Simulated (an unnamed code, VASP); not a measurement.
Pa: VASP beside the unnamed code

```
Pa
1.0
    -1.82592    1.82592    1.82592
     1.82592   -1.82592    1.82592
     1.82592    1.82592   -1.82592
Pa
1
Direct
  0.00000 0.00000 0.00000
```

Alike in both runs: task single point; functional r2SCAN; k mesh 13 × 13 × 13; no spin polarisation.

```csv
,VASP,unnamed code
version,VASP 6.6.1,unnamed code
potentials or method,"VASP PAW PBE potentials, release 64 (Pa)",PAW plane waves
plane-wave cutoff (eV),800,500
occupations,"fermi-dirac, width 0.1 eV",fermi-dirac
valence electrons in the cell,13,13
```

VASP gave:

| Item | Value |
| --- | --- |
| pressure (GPa) | 0.9 |

Problem. Which values does the unnamed code return?

Solution. Pressure (GPa): 0.5.

VASP's potentials were made for PBE, not for r2SCAN.

Neither program's run includes spin-orbit coupling.
